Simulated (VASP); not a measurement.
# H3CCl in VASP: notebook

H3CCl is run at these levels: PBE+D3(BJ); tasks: single point.

Program: VASP 6.6.1. These are calculated values, not measurements. Logs are shortened: lines on timing, memory, paths and dates and some standing lists are left out, and cuts for length are marked.

### 1 The cell of the first run

The cell holds a disordered packing, 40 atoms: a = 9.854 Å, b = 9.854 Å, c = 9.854 Å, α = 90.00°, β = 90.00°, γ = 90.00°.

### 2 Single point, PBE+D3(BJ)

Contents of INCAR:

```
SYSTEM = H3CCl
PREC = Accurate
ENCUT = 520
EDIFF = 1E-6
ISMEAR = -1
SIGMA = 0.05
LREAL = Auto
LASPH = .TRUE.
NELM = 100
ALGO = Normal
ISIF = 2
LWAVE = .FALSE.
LCHARG = .FALSE.
GGA = PE
IVDW = 12
NBANDS = 82
```

Contents of KPOINTS:

```
regular mesh
0
G
  1 1 1
  0 0 0
```

Contents of POSCAR:

```
H3CCl
1.0
    9.8538750000      0.0000000000      0.0000000000
    0.0000000000      9.8538750000      0.0000000000
    0.0000000000      0.0000000000      9.8538750000
C Cl H
8 8 24
Direct
    0.6981517423      0.7893341452      0.7006888153
    0.0286993695      0.4090573505      0.5903058441
    0.3950425594      0.3506843754      0.6284431252
    0.9606982025      0.8594689906      0.9061815783
    0.1175882584      0.5093630678      0.9111542414
    0.5716938768      0.4758635562      0.0041202065
    0.4627925562      0.1292080527      0.0598850706
    0.3040631224      0.6917177253      0.4131978536
    0.6068881531      0.6751354163      0.6038538139
   -0.0095596910      0.2330758204      0.5351092844
    0.3452245944      0.1977902094      0.5271327270
    0.8888482957      0.9961969276      1.0026004998
   -0.0519288097      0.4347731222      0.9510268803
    0.6039958899      0.6539762276      0.0228235085
    0.5510623993      0.1386256676      0.2198931892
    0.4074336238      0.5781684870      0.3313823242
    0.6603493549      0.8932425061      0.6732782788
    0.7026068425      0.7586254139      0.8130912966
    0.8041100582      0.7778564270      0.6614250739
   -0.0302926514      0.4158262612      0.6738567315
    0.1365554160      0.4153492915      0.6040263348
    0.0039476856      0.4566934328      0.5020867425
    0.4771320927      0.3821440804      0.5608757976
    0.3108015882      0.4096155066      0.5973081656
    0.4263601883      0.3295150385      0.7284646903
    1.0454364400      0.8168258680      0.9604343469
    0.8855399526      0.7760094379      0.8994228159
    0.9977597646      0.9137014626      0.8154659969
    0.1113978004      0.5919397191      0.9818472428
    0.1983585138      0.4281158428      0.9331963314
    0.1236467887      0.5354746229      0.8031155256
    0.6206898301      0.4290291890     -0.0760614479
    0.6071215639      0.4311298855      0.0913752204
    0.4595349545      0.4761984498     -0.0050132562
    0.4625185523      0.2191219190      0.0112138626
    0.5088353566      0.0665524984     -0.0192513098
    0.3612893405      0.0919029316      0.0823533889
    0.3656835509      0.7441235047      0.4895738986
    0.2769570347      0.7808501732      0.3539825703
    0.2002866892      0.6512666337      0.4542984359
```

Potentials or basis: VASP PAW PBE potentials, release 64 (C, Cl, H).

The run is started by

```console
> cat potpaw_PBE.64/C/POTCAR potpaw_PBE.64/Cl/POTCAR potpaw_PBE.64/H/POTCAR > POTCAR
> mpirun -np 1 vasp_gam > vasp.out
```

OUTCAR:

```text
SYSTEM = H3CCl
   PREC = Accurate
   ENCUT = 520
   EDIFF = 1E-6
   ISMEAR = -1
   LREAL = Auto
   LASPH = .TRUE.
   NELM = 100
   ISIF = 2
   GGA = PE
   IVDW = 12
 IVDW          = 12

 ion  position               nearest neighbor table
   1  0.698  0.789  0.701-  19 1.12  17 1.12  18 1.15   9 1.73
   2  0.029  0.409  0.590-  20 1.01  22 1.02  21 1.07  10 1.86
   3  0.395  0.351  0.628-  25 1.05  24 1.06  23 1.09  11 1.87
   4  0.961  0.859  0.906-  26 1.08  28 1.10  27 1.11  12 1.79
   5  0.118  0.509  0.911-  29 1.07  31 1.10  30 1.15  13 1.87
   6  0.572  0.476  0.004-  33 1.03  32 1.03  34 1.11  14 1.79
   7  0.463  0.129  0.060-  35 1.01  37 1.09  36 1.09  15 1.80
   8  0.304  0.692  0.413-  39 1.09  38 1.10  40 1.17  16 1.71
   9  0.607  0.675  0.604-   1 1.73
  10  0.990  0.233  0.535-   2 1.86
  11  0.345  0.198  0.527-   3 1.87
  12  0.889  0.996  0.003-   4 1.79
  13  0.948  0.435  0.951-   5 1.87
  14  0.604  0.654  0.023-   6 1.79
[... 24 lines left out ...]
  39  0.277  0.781  0.354-   8 1.09
  40  0.200  0.651  0.454-   8 1.17

  LATTYP: Found a simple cubic cell.
 ALAT       =     9.8538750000

  Lattice vectors:

 A1 = (   9.8538750000,   0.0000000000,   0.0000000000)
 A2 = (   0.0000000000,   9.8538750000,   0.0000000000)
 A3 = (   0.0000000000,   0.0000000000,   9.8538750000)

Analysis of symmetry for initial positions (statically):
=====================================================================
 Subroutine PRICEL returns:
 Original cell was already a primitive cell.

 Routine SETGRP: Setting up the symmetry group for a
 simple cubic supercell.

 Subroutine GETGRP returns: Found  1 space group operations
 (whereof  1 operations were pure point group operations)
 out of a pool of 48 trial point group operations.

The static configuration has the point symmetry C_1 .

Analysis of symmetry for dynamics (positions and initial velocities):
=====================================================================
 Subroutine PRICEL returns:
 Original cell was already a primitive cell.

 Routine SETGRP: Setting up the symmetry group for a
 simple cubic supercell.

 Subroutine GETGRP returns: Found  1 space group operations
 (whereof  1 operations were pure point group operations)
 out of a pool of 48 trial point group operations.

The dynamic configuration has the point symmetry C_1 .

 Subroutine INISYM returns: Found  1 space group operations
 (whereof  1 operations are pure point group operations),
 and found     1 'primitive' translations

----------------------------------------------------------------------------------------

                                     Primitive cell

  volume of cell :     956.8000

  direct lattice vectors                    reciprocal lattice vectors
     9.853875000  0.000000000  0.000000000     0.101482919  0.000000000  0.000000000
     0.000000000  9.853875000  0.000000000     0.000000000  0.101482919  0.000000000
     0.000000000  0.000000000  9.853875000     0.000000000  0.000000000  0.101482919

  length of vectors
     9.853875000  9.853875000  9.853875000     0.101482919  0.101482919  0.101482919

  position of ions in fractional coordinates (direct lattice)
     0.698151742  0.789334145  0.700688815
     0.028699370  0.409057350  0.590305844
     0.395042559  0.350684375  0.628443125
     0.960698202  0.859468991  0.906181578
     0.117588258  0.509363068  0.911154241
     0.571693877  0.475863556  0.004120206
[... 32 lines left out ...]
     0.276957035  0.780850173  0.353982570
     0.200286689  0.651266634  0.454298436

  ion indices of the primitive-cell ions
   primitive index   ion index
                 1           1
                 2           2
                 3           3
                 4           4
                 5           5
                 6           6
[... 32 lines left out ...]
                39          39
                40          40

----------------------------------------------------------------------------------------

 KPOINTS: regular mesh

Automatic generation of k-mesh.
 Grid dimensions read from file:
 generate k-points for:    1    1    1

 Generating k-lattice:

  Cartesian coordinates                     Fractional coordinates (reciprocal lattice)
     0.101482919  0.000000000  0.000000000     1.000000000  0.000000000  0.000000000
     0.000000000  0.101482919  0.000000000     0.000000000  1.000000000  0.000000000
     0.000000000  0.000000000  0.101482919     0.000000000  0.000000000  1.000000000

  Length of vectors
     0.101482919  0.101482919  0.101482919

  Shift w.r.t. Gamma in fractional coordinates (k-lattice)
     0.000000000  0.000000000  0.000000000

 Subroutine IBZKPT returns following result:
 ===========================================

 Found      1 irreducible k-points:

 Following reciprocal coordinates:
            Coordinates               Weight
  0.000000  0.000000  0.000000      1.000000
   k-points           NKPTS =      1   k-points in BZ     NKDIM =      1   number of bands    NBANDS=     82
   number of dos      NEDOS =    301   number of ions     NIONS =     40
   total plane-waves  NPLWV = 512000
   dimension x,y,z NGX =    80 NGY =   80 NGZ =   80
   dimension x,y,z NGXF=   160 NGYF=  160 NGZF=  160
   ions per type =               8   8  24
   NGX,Y,Z   is equivalent  to a cutoff of  13.50, 13.50, 13.50 a.u.
   NGXF,Y,Z  is equivalent  to a cutoff of  26.99, 26.99, 26.99 a.u.
 SYSTEM =  H3CCl
   PREC   = accura    normal or accurate (medium, high low for compatibility)
   ISTART =      0    job   : 0-new  1-cont  2-samecut
   ICHARG =      2    charge: 1-file 2-atom 10-const
   ISPIN  =      1    spin polarized calculation?
   LNONCOLLINEAR =      F non collinear calculations
   LSORBIT =      F    spin-orbit coupling
   LASPH  =      T    aspherical Exc in radial PAW
   ENCUT  =  520.0 eV  38.22 Ry    6.18 a.u.  18.32 18.32 18.32*2*pi/ulx,y,z
   NELM   =    100;   NELMIN=  2; NELMDL= -5     # of ELM steps
   EDIFF  = 0.1E-05   stopping-criterion for ELM
   LREAL  =      T    real-space projection
   EDIFFG = 0.1E-04   stopping-criterion for IOM
   NSW    =      0    number of steps for IOM
   IBRION =     -1    ionic relax: 0-MD 1-quasi-New 2-CG
   NFREE  =      0    steps in history (QN), initial steepest desc. (CG)
   ISIF   =      2    stress and relaxation
   ISYM   =      2    0-nonsym 1-usesym 2-fastsym
   POTIM  = 0.5000    time-step for ionic-motion
   TEBEG  =    0.0;   TEEND  =   0.0 temperature during run
   PSTRESS=    0.0 pullay stress
   NELECT =     112.0000    total number of electrons
   NUPDOWN=      -1.0000    fix difference up-down
   EMIN   =  10.00;   EMAX   =-10.00  energy-range for DOS
   EFERMI =   0.00;   METHOD = LEGACY
   ISMEAR =    -1;   SIGMA  =   0.05  broadening in eV -4-tet -1-fermi 0-gaus
   EFERMI_NEDOS =   21; number of points for ismear=-14 and -15
   IALGO  =     38    algorithm
   IMIX   =      4    mixing-type and parameters
     AMIX     =   0.40;   BMIX     =  1.00
     AMIX_MAG =   1.60;   BMIX_MAG =  1.00
  volume/ion in A,a.u.               =      23.92       161.42
  Fermi-wavevector in a.u.,A,eV,Ry     =   0.800830  1.513350  8.725811  0.641329
  Thomas-Fermi vector in A             =   1.908201
   LORBIT       =      0    0 simple, 1 ext, 2 COOP (PROOUT), +10 PAW based schemes
   GGA     = PE    functional components
   LHFCALC =     F    Hartree Fock is set to
   AEXX    =    0.0000 exact exchange contribution
   IVDW    =    12    specifies the selected vdW correction
   LEPSILON=     F    determine dielectric tensor
   LRPA    =     F    only Hartree local field effects (RPA)
 non-spin polarized calculation
  energy-cutoff  :      520.00
  volume of cell :      956.80
 maximum number of plane-waves:     12839
 NGX is ok and might be reduce to    80

 number of electron     112.0000001 magnetization

 Free energy of the ion-electron system (eV)
  ---------------------------------------------------
  ext. energy  EPLUGINS =         0.00000000
  ---------------------------------------------------
  free energy    TOTEN  =      -177.07616697 eV

  energy without entropy =     -177.07616697  energy(sigma->0) =     -177.07616697

 E-fermi :  -2.6658     XC(G=0):  -4.9385

 val. band max:       -3.9361621484   @ k =   0.0000   0.0000   0.0000
 cond. band min:       0.7080666196   @ k =   0.0000   0.0000   0.0000
 fundamental gap:      4.6442287681
 Fermi energy:        -2.6657508568

 k-point     1 :       0.0000    0.0000    0.0000
  band No.  band energies     occupation
      1     -19.2894      2.00000
      2     -19.1141      2.00000
      3     -18.9604      2.00000
      4     -18.7969      2.00000
      5     -18.7228      2.00000
      6     -18.6419      2.00000
[... 60 lines left out ...]
     67       2.6005      0.00000
     68       2.6864      0.00000
 [bands above 68 left out]

------------------------ aborting loop because EDIFF is reached ----------------------------------------

 Edisp (eV)   -1.38424

 E8    (eV) :    -0.3643

  FORCE on cell =-STRESS in cart. coord.  units (eV):
  Direction    XX          YY          ZZ          XY          YZ          ZX
  --------------------------------------------------------------------------------------
  -------------------------------------------------------------------------------------
  Total       0.57791     3.97572     6.59635    -1.69085    -0.36823     1.24023
  in kB       0.96772     6.65741    11.04569    -2.83136    -0.61660     2.07678
  external pressure =        6.22 kB  Pullay stress =        0.00 kB

 VOLUME and BASIS-vectors are now :
 -----------------------------------------------------------------------------
  energy-cutoff  :      520.00
  volume of cell :      956.80
      direct lattice vectors                 reciprocal lattice vectors
     9.853875000  0.000000000  0.000000000     0.101482919  0.000000000  0.000000000
     0.000000000  9.853875000  0.000000000     0.000000000  0.101482919  0.000000000
     0.000000000  0.000000000  9.853875000     0.000000000  0.000000000  0.101482919

 POSITION                                       TOTAL-FORCE (eV/Angst)
 -----------------------------------------------------------------------------------
      6.87950      7.77800      6.90450         1.620849      0.626249      0.638301
      0.28280      4.03080      5.81680         1.747613     -3.364936     -1.471801
      3.89270      3.45560      6.19260         0.603118     -1.329200     -3.603336
      9.46660      8.46910      8.92940        -0.276508      0.447024      0.127491
      1.15870      5.01920      8.97840        -0.261061     -2.046387      0.310440
      5.63340      4.68910      0.04060        -2.397025      2.235519      0.023382
[... 32 lines left out ...]
      2.72910      7.69440      3.48810        -0.167084     -0.093205     -0.997669
      1.97360      6.41750      4.47660         1.902657      0.223085     -0.492709
 -----------------------------------------------------------------------------------
    total drift:                               -0.005407      0.005290     -0.002262

  FREE ENERGIE OF THE ION-ELECTRON SYSTEM (eV)
  ---------------------------------------------------
  free  energy   TOTEN  =      -178.4604024480 eV

  energy  without entropy=     -178.4604024480  energy(sigma->0) =     -178.46040245
```

Run time: 1.7 min. Hardware: 1 thread of Intel Xeon 6975P-C (Granite Rapids), shared host; peak memory 0.89 GiB.

What came out:

* Free energy: -178.4604 eV
* Pressure: 0.6 GPa
* Largest force: 4.067 eV/Å
* Band gap on the k mesh: 4.64 eV
* Dispersion energy per atom: -0.035 eV

Forces in eV/Å, atoms in the order of the input:
```
C    1.621  0.626  0.638
C    1.748 -3.365 -1.472
C    0.603 -1.329 -3.603
C   -0.277  0.447  0.127
C   -0.261 -2.046  0.310
C   -2.397  2.236  0.023
C    0.069 -2.907  1.288
C   -1.940  1.273  1.429
Cl  -0.926 -1.062 -0.450
Cl   0.173  0.245  0.268
Cl   0.308 -0.044  0.919
Cl  -0.109 -0.163  0.269
Cl   0.816  0.059 -0.554
Cl   0.426  0.052 -0.212
Cl  -0.018 -0.062 -0.816
Cl   0.231 -0.867 -0.659
H    0.327 -0.648  0.774
H   -0.615  0.683 -1.478
H   -0.485  0.430  0.336
H   -1.809  0.962  2.648
H    0.445 -0.047  0.445
H   -1.081  2.134 -2.051
H    0.406  0.413  0.588
H   -0.727  1.178  0.892
H   -0.121 -0.243  1.288
H    0.638  0.045  0.449
H    0.227  0.599 -0.523
H   -0.336 -0.871 -0.188
H    0.833  0.643  0.129
H   -1.086  1.167  0.014
H   -0.234  0.226  0.268
H    1.036 -0.466 -2.156
H    0.489 -1.174  2.367
H    0.480 -0.625  0.050
H   -0.324  3.666 -1.009
H    0.493 -0.812  0.553
H   -0.192  0.069 -0.079
H   -0.166 -0.548  0.667
H   -0.167 -0.093 -0.998
H    1.903  0.223 -0.493
```

Caveat: the k points lie up to 0.64 Å⁻¹ apart.

### 3 Single point, PBE+D3(BJ)

Contents of INCAR:

```
PREC = Accurate
ENCUT = 520
EDIFF = 1E-6
ISMEAR = -1
SIGMA = 0.05
LREAL = Auto
LASPH = T
NELM = 80
ALGO = Normal
ISIF = 2
LWAVE = F
LCHARG = F
GGA = PE
IVDW = 12
NBANDS = 82
```

Contents of KPOINTS:

```
Automatic mesh
0
Gamma
  1 1 1
```

Contents of POSCAR:

```
H3CCl
1.0
    9.8538750000      0.0000000000      0.0000000000
    0.0000000000      9.8538750000      0.0000000000
    0.0000000000      0.0000000000      9.8538750000
C Cl H
8 8 24
Direct
    0.6972383961      0.7935355380      0.6968832058
    0.0293793051      0.4052212962      0.5862262308
    0.3924953381      0.3495071736      0.6278037828
    0.9703695247      0.8596516599      0.9092666591
    0.1166749122      0.5085715011      0.9150207406
    0.5706993442      0.4768174957      0.0040085753
    0.4605802286      0.1272189875      0.0613464246
    0.3008664104      0.6913117936      0.4080628179
    0.6075883853      0.6726693813      0.6049295328
   -0.0054191879      0.2279610813      0.5338914894
    0.3426875214      0.1941571209      0.5223833264
    0.8911113648      0.9971711636      1.0022351613
   -0.0558967919      0.4279534701      0.9513313290
    0.6053659094      0.6554578782      0.0231786987
    0.5465667060      0.1437302584      0.2213240984
    0.4069870990      0.5771232129      0.3330770890
    0.6507795157      0.8955969098      0.7038550824
    0.7097106468      0.7629079930      0.7970569953
    0.7994113991      0.7951897096      0.6563103348
   -0.0339764813      0.4317489313      0.6878613743
    0.1390924890      0.4226865066      0.5936141873
   -0.0121170605      0.4656645228      0.4948611587
    0.4746254646      0.4041455772      0.5683043473
    0.2919156170      0.4115538303      0.6299755172
    0.4145983179      0.3204932070      0.7381157159
    1.0656924306      0.8302114650      0.9623523741
    0.8979310170      0.7802311273      0.8946125255
    0.9967347871      0.8930902817      0.8054902259
    0.1381892910      0.5970443100      0.9847800992
    0.1950806155      0.4406794281      0.9482259517
    0.1085055372      0.5486369575      0.8096205807
    0.6474305793      0.4402430516     -0.0804252134
    0.5977343938      0.4332305819      0.1119559564
    0.4594131750      0.4831195849     -0.0067181692
    0.4624475143      0.2442693864      0.0098133983
    0.5127728939      0.0558257538     -0.0117111289
    0.3531199655      0.0990168842      0.0715961995
    0.3627709911      0.7348378176      0.4866207456
    0.2875315548      0.7679009527      0.3277898289
    0.2201874897      0.6433509660      0.4491735485
```

Potentials or basis: VASP PAW PBE potentials, release 64 (C, Cl, H).

The run is started by

```console
> cat potpaw_PBE.64/C/POTCAR potpaw_PBE.64/Cl/POTCAR potpaw_PBE.64/H/POTCAR > POTCAR
> mpirun -np 1 vasp_gam > vasp.out
```

Wall time 1.9 min (1 thread of Intel Xeon 6975P-C (Granite Rapids), shared host); peak memory 0.89 GiB.

The run converged. Its results:

| Quantity | Value |
| --- | --- |
| Free energy | -178.2470 eV |
| Pressure | -1.2 GPa |
| Largest force | 3.832 eV/Å |
| Band gap on the k mesh | 4.33 eV |
| Dispersion energy per atom | -0.035 eV |

Forces on the atoms (eV/Å):
```
C    0.442  1.233 -0.676
C   -2.506  0.463 -0.211
C   -1.376 -0.037 -0.275
C    0.907  1.031 -0.190
C   -1.530  1.457  0.864
C    1.786 -0.037  1.316
C    0.436  2.708 -1.877
C    2.493  2.626 -1.255
Cl  -0.606 -0.352 -0.322
Cl   0.162  1.053  0.624
Cl   0.758  1.339  1.216
Cl   0.256 -0.488 -0.393
Cl   1.740  0.862 -0.153
Cl   0.312  0.473  0.010
Cl  -0.330 -0.336 -0.612
Cl   1.250 -2.033 -1.043
H   -0.003 -0.355 -0.635
H   -0.135 -0.952  2.007
H    0.277  0.464 -0.459
H    1.468 -0.741 -2.242
H   -0.374 -0.258  0.134
H    0.535 -0.573  1.437
H   -0.837 -0.679  0.902
H    1.967 -0.783 -0.069
H    0.105  0.092 -1.566
H   -0.705 -0.014 -0.159
H   -0.437 -0.826  0.492
H    0.042  0.343  0.333
H   -0.954 -0.503 -0.457
H    0.349 -1.057 -0.682
H    0.487 -0.717  0.604
H   -2.009  0.269  1.397
H   -0.462  0.321 -2.091
H    0.405 -0.937 -0.618
H   -0.059 -3.055  1.157
H   -0.227  0.618  0.897
H    0.215 -0.016  0.350
H    0.072  0.631  0.709
H   -0.847  0.058  0.543
H   -3.068 -1.292  0.992
```

Stress tensor (GPa, compression positive):
```
-0.76  0.01  0.07
 0.01 -1.17 -0.06
 0.07 -0.06 -1.82
```

Levels at points of the mesh, in eV from the valence-band top:
```
           k point  band 52  band 53  band 54  band 55  band 56  band 57  band 58  band 59  band 60  band 61
(0.00, 0.00, 0.00)    -0.43    -0.42    -0.35    -0.32     0.00     4.33     4.85     4.93     5.21     5.49
```

Caveat: the k points lie up to 0.64 Å⁻¹ apart.
